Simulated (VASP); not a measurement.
# MoS2 (R-3m) in VASP: notebook

Runs on MoS2. Level: revPBE. Tasks: single point.

Everything below comes from runs of VASP 6.6.1. Logs are shortened: lines on timing, memory, paths and dates and some standing lists are left out, and cuts for length are marked.

### 1 The cell of the first run

Symmetry: R-3m, No. 166, trigonal system. Conventional cell: a = 3.221 Å, b = 3.221 Å, c = 22.842 Å, α = 90.00°, β = 90.00°, γ = 120.00°. Within 3.3 Å of Mo (site symmetry -3m) lie 6 S at 2.44 Å and 6 Mo at 3.22 Å. Within 3.3 Å of S (site symmetry 3m) lie 3 Mo at 2.44 Å and 6 S at 3.22 Å.

### 2 Single point, revPBE, collinear spin (22.81 Å³/atom)

The input, INCAR:

```
PREC     = Accurate       # precision mode
ENCUT    = 500            # plane-wave cutoff, eV
EDIFF    = 1E-6           # SCF threshold, eV
ISMEAR   = 0              # smearing method
SIGMA    = 0.05           # smearing width, eV
LREAL    = False          # projectors in reciprocal space
LASPH    = True           # aspherical terms in the spheres
NELM     = 200            # most SCF steps
ALGO     = Normal         # electronic algorithm
ISIF     = 2              # what is computed and relaxed
LWAVE    = False          # write WAVECAR
LCHARG   = True           # write CHGCAR
ISPIN    = 2              # spin polarisation
MAGMOM   = 0.05 0 0       # initial moments
LORBIT   = 11             # projections on sites
LMAXMIX  = 4              # l up to which the mixer works
GGA      = RE             # functional
LELF     = True           # ELF
LVHAR    = True         
NBANDS   = 24             # bands
GGA_COMPAT= False
```

The input, KPOINTS:

```
Automatic mesh
0
Gamma
  8 8 8
```

The input, POSCAR:

```
MoS2
1.0
    1.6106779587      0.9299253531      7.6140101526
   -1.6106779587      0.9299253531      7.6140101526
    0.0000000000     -1.8598507061      7.6140101526
Mo S
1 2
Direct
    0.0000000000      0.0000000000      0.0000000000
    0.7356136914      0.7356136914      0.7356136914
    0.2643863086      0.2643863086      0.2643863086
```

Potentials or basis: VASP PAW PBE potentials, release 64 (Mo_sv, S).

On the command line:

```bash
cat potpaw_PBE.64/Mo_sv/POTCAR potpaw_PBE.64/S/POTCAR > POTCAR
mpirun -np 1 vasp_std > vasp.out
```

OUTCAR:

```text
PREC = Accurate
   ENCUT = 500
   EDIFF = 1E-6
   ISMEAR = 0
   LREAL = False
   LASPH = True
   NELM = 200
   ISIF = 2
   ISPIN = 2
   LORBIT = 11
   GGA = RE

 ion  position               nearest neighbor table
   1  0.000  0.000  0.000-   2 2.44   2 2.44   3 2.44   3 2.44   2 2.44   3 2.44
   2  0.736  0.736  0.736-   1 2.44   1 2.44   1 2.44
   3  0.264  0.264  0.264-   1 2.44   1 2.44   1 2.44

  LATTYP: Found a trigonal (rhomboedric) cell.
 ALAT       =     7.8378693057
 COS(alpha) =     0.9155399388

  Lattice vectors:

 A1 = (   1.6106779587,   0.9299253531,   7.6140101526)
 A2 = (  -1.6106779587,   0.9299253531,   7.6140101526)
 A3 = (   0.0000000000,  -1.8598507061,   7.6140101526)

Analysis of symmetry for initial positions (statically):
=====================================================================
 Subroutine PRICEL returns:
 Original cell was already a primitive cell.

 Routine SETGRP: Setting up the symmetry group for a
 trigonal (rhombohedral) supercell.

 Subroutine GETGRP returns: Found 12 space group operations
 (whereof 12 operations were pure point group operations)
 out of a pool of 12 trial point group operations.

The static configuration has the point symmetry D_3d.

Analysis of symmetry for dynamics (positions and initial velocities):
=====================================================================
 Subroutine PRICEL returns:
 Original cell was already a primitive cell.

 Routine SETGRP: Setting up the symmetry group for a
 trigonal (rhombohedral) supercell.

 Subroutine GETGRP returns: Found 12 space group operations
 (whereof 12 operations were pure point group operations)
 out of a pool of 12 trial point group operations.

The dynamic configuration has the point symmetry D_3d.

Analysis of structural, dynamic, and magnetic symmetry:
=====================================================================
 Subroutine PRICEL returns:
 Original cell was already a primitive cell.

 Routine SETGRP: Setting up the symmetry group for a
 trigonal (rhombohedral) supercell.

 Subroutine GETGRP returns: Found 12 space group operations
 (whereof 12 operations were pure point group operations)
 out of a pool of 12 trial point group operations.

The overall configuration has the point symmetry D_3d.

 Subroutine INISYM returns: Found 12 space group operations
 (whereof 12 operations are pure point group operations),
 and found     1 'primitive' translations

----------------------------------------------------------------------------------------

                                     Primitive cell

  volume of cell :      68.4261

  direct lattice vectors                    reciprocal lattice vectors
     1.610677959  0.929925353  7.614010153     0.310428287  0.179225855  0.043778945
    -1.610677959  0.929925353  7.614010153    -0.310428287  0.179225855  0.043778945
     0.000000000 -1.859850706  7.614010153     0.000000000 -0.358451710  0.043778945

  length of vectors
     7.837869306  7.837869306  7.837869306     0.361115251  0.361115251  0.361115251

  position of ions in fractional coordinates (direct lattice)
     0.000000000  0.000000000  0.000000000
     0.735613691  0.735613691  0.735613691
     0.264386309  0.264386309  0.264386309

  ion indices of the primitive-cell ions
   primitive index   ion index
                 1           1
                 2           2
                 3           3

----------------------------------------------------------------------------------------

 KPOINTS: Automatic mesh

Automatic generation of k-mesh.
 Grid dimensions read from file:
 generate k-points for:    8    8    8

 Generating k-lattice:

  Cartesian coordinates                     Fractional coordinates (reciprocal lattice)
     0.038803536  0.022403232  0.005472368     0.125000000  0.000000000  0.000000000
    -0.038803536  0.022403232  0.005472368     0.000000000  0.125000000  0.000000000
     0.000000000 -0.044806464  0.005472368     0.000000000  0.000000000  0.125000000

  Length of vectors
     0.045139406  0.045139406  0.045139406

  Shift w.r.t. Gamma in fractional coordinates (k-lattice)
     0.000000000  0.000000000  0.000000000

 Subroutine IBZKPT returns following result:
 ===========================================

 Found     65 irreducible k-points:

 Following reciprocal coordinates:
            Coordinates               Weight
  0.000000  0.000000  0.000000      1.000000
  0.125000  0.000000  0.000000      6.000000
  0.250000  0.000000  0.000000      6.000000
  0.375000  0.000000  0.000000      6.000000
  0.500000  0.000000  0.000000      3.000000
  0.125000  0.125000  0.000000      6.000000
[... 16 lines left out ...]
  0.250000  0.125000  0.125000      6.000000
  0.375000  0.125000  0.125000      6.000000
 [... further k-points ...]
   k-points           NKPTS =     65   k-points in BZ     NKDIM =     65   number of bands    NBANDS=     24
   number of dos      NEDOS =    301   number of ions     NIONS =      3
   total plane-waves  NPLWV = 216000
   dimension x,y,z NGX =    60 NGY =   60 NGZ =   60
   dimension x,y,z NGXF=   120 NGYF=  120 NGZF=  120
   ions per type =               1   2
   NGX,Y,Z   is equivalent  to a cutoff of  12.73, 12.73, 12.73 a.u.
   NGXF,Y,Z  is equivalent  to a cutoff of  25.45, 25.45, 25.45 a.u.
 SYSTEM =  unknown system
   PREC   = accura    normal or accurate (medium, high low for compatibility)
   ISTART =      0    job   : 0-new  1-cont  2-samecut
   ICHARG =      2    charge: 1-file 2-atom 10-const
   ISPIN  =      2    spin polarized calculation?
   LNONCOLLINEAR =      F non collinear calculations
   LSORBIT =      F    spin-orbit coupling
   LASPH  =      T    aspherical Exc in radial PAW
   ENCUT  =  500.0 eV  36.75 Ry    6.06 a.u.  14.29 14.29 14.29*2*pi/ulx,y,z
   NELM   =    200;   NELMIN=  2; NELMDL= -5     # of ELM steps
   EDIFF  = 0.1E-05   stopping-criterion for ELM
   LREAL  =      F    real-space projection
   EDIFFG = 0.1E-04   stopping-criterion for IOM
   NSW    =      0    number of steps for IOM
   IBRION =     -1    ionic relax: 0-MD 1-quasi-New 2-CG
   NFREE  =      0    steps in history (QN), initial steepest desc. (CG)
   ISIF   =      2    stress and relaxation
   ISYM   =      2    0-nonsym 1-usesym 2-fastsym
   POTIM  = 0.5000    time-step for ionic-motion
   TEBEG  =    0.0;   TEEND  =   0.0 temperature during run
   PSTRESS=    0.0 pullay stress
   NELECT =      26.0000    total number of electrons
   NUPDOWN=      -1.0000    fix difference up-down
   EMIN   =  10.00;   EMAX   =-10.00  energy-range for DOS
   EFERMI =   0.00;   METHOD = LEGACY
   ISMEAR =     0;   SIGMA  =   0.05  broadening in eV -4-tet -1-fermi 0-gaus
   EFERMI_NEDOS =   21; number of points for ismear=-14 and -15
   IALGO  =     38    algorithm
   IMIX   =      4    mixing-type and parameters
     AMIX     =   0.40;   BMIX     =  1.00
     AMIX_MAG =   1.60;   BMIX_MAG =  1.00
  volume/ion in A,a.u.               =      22.81       153.92
  Fermi-wavevector in a.u.,A,eV,Ry     =   1.185747  2.240737 19.129743  1.405996
  Thomas-Fermi vector in A             =   2.321934
   LORBIT       =     11    0 simple, 1 ext, 2 COOP (PROOUT), +10 PAW based schemes
   GGA     = RE    functional components
   LHFCALC =     F    Hartree Fock is set to
   AEXX    =    0.0000 exact exchange contribution
   IVDW    =     0    specifies the selected vdW correction
   LEPSILON=     F    determine dielectric tensor
   LRPA    =     F    only Hartree local field effects (RPA)
 spin polarized calculation
 Gauss-broadening in eV      SIGMA  =   0.05
  energy-cutoff  :      500.00
  volume of cell :       68.43
 maximum number of plane-waves:      1755
 NGX is ok and might be reduce to    60

 number of electron      26.0000000 magnetization       0.0001290

 Free energy of the ion-electron system (eV)
  ---------------------------------------------------
  ext. energy  EPLUGINS =         0.00000000
  ---------------------------------------------------
  free energy    TOTEN  =       -19.98694204 eV

  energy without entropy =      -19.98379450  energy(sigma->0) =      -19.98536827

 E-fermi :   4.9950     XC(G=0):  -8.9895

 val. band max:        4.9814905094   @ k =  -0.2500   0.5000   0.2500
 cond. band min:       5.1088854405   @ k =   0.1250   0.0000   0.0000
 fundamental gap:      0.1273949312
 Fermi energy:         4.9949653695

 spin component 1

 k-point     1 :       0.0000    0.0000    0.0000
  band No.  band energies     occupation
      1     -56.8274      1.00000
      2     -30.8350      1.00000
      3     -30.8249      1.00000
      4     -30.8249      1.00000
      5      -9.6929      1.00000
      6      -8.5509      1.00000
[... 16 lines left out ...]
     23      16.7863      0.00000
     24      16.8232      0.00000
[... 598 lines left out ...]
      2     -30.9879      1.00000
      3     -30.8627      1.00000
      4     -30.8028      1.00000
      5      -8.8646      1.00000
      6      -8.2976      1.00000
[... 16 lines left out ...]
     23      15.8365      0.00000
     24      16.9726      0.00000

 [... further k-points ...]

 spin component 2

 k-point     1 :       0.0000    0.0000    0.0000
  band No.  band energies     occupation
      1     -56.8273      1.00000
      2     -30.8349      1.00000
      3     -30.8249      1.00000
      4     -30.8249      1.00000
      5      -9.6929      1.00000
      6      -8.5509      1.00000
[... 16 lines left out ...]
     23      16.7863      0.00000
     24      16.8232      0.00000
[... 598 lines left out ...]
      2     -30.9878      1.00000
      3     -30.8626      1.00000
      4     -30.8027      1.00000
      5      -8.8646      1.00000
      6      -8.2976      1.00000
[... 16 lines left out ...]
     23      15.8365      0.00000
     24      16.9726      0.00000

 [... further k-points ...]
[... 5 lines left out ...]
  --------------------------------------------------------------------------------------
  -------------------------------------------------------------------------------------
  Total        0.0695487      0.0695487      0.0249739      0.0000000      0.0000000      0.0000000
  in kB        1.6284640      1.6284640      0.5847580      0.0000000      0.0000000      0.0000000
  external PRESSURE =       1.2805620 kB  Pullay stress =       0.0000000 kB

 VOLUME and BASIS-vectors are now :
 -----------------------------------------------------------------------------
  energy-cutoff  :      500.00
  volume of cell :       68.43
      direct lattice vectors                 reciprocal lattice vectors
     1.610677959  0.929925353  7.614010153     0.310428287  0.179225855  0.043778945
    -1.610677959  0.929925353  7.614010153    -0.310428287  0.179225855  0.043778945
     0.000000000 -1.859850706  7.614010153     0.000000000 -0.358451710  0.043778945

 POSITION                                       TOTAL-FORCE (eV/Angst)
 -----------------------------------------------------------------------------------
      0.00000      0.00000      0.00000         0.000000     -0.000000      0.000000
      0.00000      0.00000     16.80291         0.000000     -0.000000     -0.020275
      0.00000      0.00000      6.03912         0.000000      0.000000      0.020275
 -----------------------------------------------------------------------------------
    total drift:                               -0.000000     -0.000000     -0.000000

  FREE ENERGIE OF THE ION-ELECTRON SYSTEM (eV)
  ---------------------------------------------------
  free  energy   TOTEN  =       -19.9869420360 eV

  energy  without entropy=      -19.9837945037  energy(sigma->0) =      -19.98536827

 total charge

# of ion       s       p       d       tot
------------------------------------------
    1        2.284   6.206   3.854  12.344
    2        1.367   2.325   0.000   3.692
    3        1.367   2.325   0.000   3.692
--------------------------------------------------
tot          5.018  10.856   3.854  19.729

 magnetization (x)

# of ion       s       p       d       tot
------------------------------------------
    1        0.000   0.000   0.000   0.000
    2       -0.000   0.000   0.000   0.000
    3       -0.000   0.000   0.000   0.000
--------------------------------------------------
tot          0.000   0.000   0.000   0.000
```

It took 41 min on 1 thread of Oxide Virtual Turin-like, shared host; peak memory 0.67 GiB.

Results:

```yaml
Free_energy: -19.9869 eV
Pressure: 0.1 GPa
Largest_force: 0.020 eV/Å
Band_gap_on_the_k_mesh: zero (filled and empty bands overlap)
Net_moment: 0.00 μB per cell
Valence_electrons_inside_the_program's_atomic_spheres: Mo 12.34; S 3.69
```

Forces in eV/Å, atoms in the order of the input:
```
Mo   0.000  0.000  0.000
S    0.000  0.000 -0.020
S    0.000  0.000  0.020
```

Stress tensor (GPa, compression positive):
```
0.16 0.00 0.00
0.00 0.16 0.00
0.00 0.00 0.06
```

Caveat: the PAW data sets were made with another functional, which shifts forces and pressure a little.

### 3 Single point, revPBE, collinear spin (22.82 Å³/atom)

Changes to INCAR since step 2:

```diff
@@ -11,3 +11,3 @@
 LWAVE    = False          # write WAVECAR
-LCHARG   = True           # write CHGCAR
+LCHARG   = False          # write CHGCAR
 ISPIN    = 2              # spin polarisation
@@ -17,4 +17,2 @@
 GGA      = RE             # functional
-LELF     = True           # ELF
-LVHAR    = True         
 NBANDS   = 24             # bands
```

KPOINTS is that of step 2.

The input, POSCAR:

```
MoS2
1.0
    1.6103053315      0.9297102166      7.6206163394
   -1.6103053315      0.9297102166      7.6206163394
    0.0000000000     -1.8594204332      7.6206163394
Mo S
1 2
Direct
    0.0000000000      0.0000000000      0.0000000000
    0.7355830871      0.7355830871      0.7355830871
    0.2644169129      0.2644169129      0.2644169129
```

Potentials or basis: VASP PAW PBE potentials, release 64 (Mo_sv, S).

On the command line:

```bash
cat potpaw_PBE.64/Mo_sv/POTCAR potpaw_PBE.64/S/POTCAR > POTCAR
mpirun -np 1 vasp_std > vasp.out
```

OUTCAR:

```text
PREC = Accurate
   ENCUT = 500
   EDIFF = 1E-6
   ISMEAR = 0
   LREAL = False
   LASPH = True
   NELM = 200
   ISIF = 2
   ISPIN = 2
   LORBIT = 11
   GGA = RE

 ion  position               nearest neighbor table
   1  0.000  0.000  0.000-   2 2.44   3 2.44   2 2.44   2 2.44   3 2.44   3 2.44
   2  0.736  0.736  0.736-   1 2.44   1 2.44   1 2.44
   3  0.264  0.264  0.264-   1 2.44   1 2.44   1 2.44

  LATTYP: Found a trigonal (rhomboedric) cell.
 ALAT       =     7.8441849634
 COS(alpha) =     0.9157149001

  Lattice vectors:

[... 1517 lines left out ...]
 -----------------------------------------------------------------------------
  energy-cutoff  :      500.00
  volume of cell :       68.45
      direct lattice vectors                 reciprocal lattice vectors
     1.610305331  0.929710217  7.620616339     0.310500121  0.179267328  0.043740994
    -1.610305331  0.929710217  7.620616339    -0.310500121  0.179267328  0.043740994
     0.000000000 -1.859420433  7.620616339     0.000000000 -0.358534657  0.043740994

 POSITION                                       TOTAL-FORCE (eV/Angst)
 -----------------------------------------------------------------------------------
      0.00000      0.00000      0.00000         0.000000      0.000000     -0.000000
      0.00000      0.00000     16.81679         0.000000      0.000000     -0.024351
      0.00000      0.00000      6.04506         0.000000     -0.000000      0.024351
 -----------------------------------------------------------------------------------
    total drift:                                0.000000      0.000000      0.000000

  FREE ENERGIE OF THE ION-ELECTRON SYSTEM (eV)
  ---------------------------------------------------
  free  energy   TOTEN  =       -19.9869630175 eV

  energy  without entropy=      -19.9838212243  energy(sigma->0) =      -19.98539212

 total charge

# of ion       s       p       d       tot
------------------------------------------
    1        2.284   6.206   3.854  12.344
    2        1.367   2.325   0.000   3.692
    3        1.367   2.325   0.000   3.692
--------------------------------------------------
tot          5.018  10.856   3.854  19.729

 magnetization (x)

# of ion       s       p       d       tot
------------------------------------------
    1        0.000   0.000   0.000   0.000
    2       -0.000   0.000   0.000   0.000
    3       -0.000   0.000   0.000   0.000
--------------------------------------------------
tot          0.000   0.000   0.000   0.000
```

Run time: 41 min. Hardware: 1 thread of Oxide Virtual Turin-like, shared host; peak memory 0.66 GiB.

Results:

* Free energy: -19.9870 eV
* Pressure: 0.1 GPa
* Largest force: 0.024 eV/Å
* Band gap on the k mesh: zero (filled and empty bands overlap)
* Net moment: 0.00 μB per cell
* Valence electrons inside the program's atomic spheres: Mo 12.34; S 3.69

Forces in eV/Å, atoms in the order of the input:
```
Mo   0.000  0.000  0.000
S    0.000  0.000 -0.024
S    0.000  0.000  0.024
```

Stress tensor (GPa, compression positive):
```
0.18 0.00 0.00
0.00 0.18 0.00
0.00 0.00 0.03
```

Levels at points of the mesh, in eV from the Fermi level:
Spin up:
| k point | band 11 | band 12 | band 13 | band 14 | band 15 | band 16 |
| --- | --- | --- | --- | --- | --- | --- |
| (0.00, 0.00, 0.00) | -0.92 | -0.90 | -0.90 | -0.31 | -0.31 | 3.14 |
| (0.50, 0.00, 0.00) | -2.81 | -1.97 | -1.63 | 0.98 | 1.74 | 3.32 |
| (0.50, 0.50, 0.00) | -2.82 | -1.99 | -1.64 | 0.98 | 1.71 | 3.35 |
| (0.50, 0.50, 0.50) | -0.90 | -0.90 | -0.63 | -0.31 | -0.31 | 3.14 |
Spin down:
| k point | band 9 | band 10 | band 11 | band 12 | band 13 | band 14 | band 15 | band 16 | band 17 | band 18 |
| --- | --- | --- | --- | --- | --- | --- | --- | --- | --- | --- |
| (0.00, 0.00, 0.00) | -3.86 | -2.64 | -0.92 | -0.90 | -0.90 | -0.31 | -0.31 | 3.14 | 3.14 | 5.25 |
| (0.50, 0.00, 0.00) | -4.77 | -4.00 | -2.81 | -1.97 | -1.63 | 0.98 | 1.74 | 3.32 | 4.10 | 5.27 |
| (0.50, 0.50, 0.00) | -4.71 | -4.00 | -2.82 | -1.99 | -1.64 | 0.98 | 1.71 | 3.35 | 4.36 | 4.96 |
| (0.50, 0.50, 0.50) | -3.86 | -3.03 | -0.90 | -0.90 | -0.63 | -0.31 | -0.31 | 3.14 | 3.14 | 5.57 |

Caveat: the PAW data sets were made with another functional, which shifts forces and pressure a little.

The gap in the log of VASP goes by the Fermi energy; the results here count the filled bands.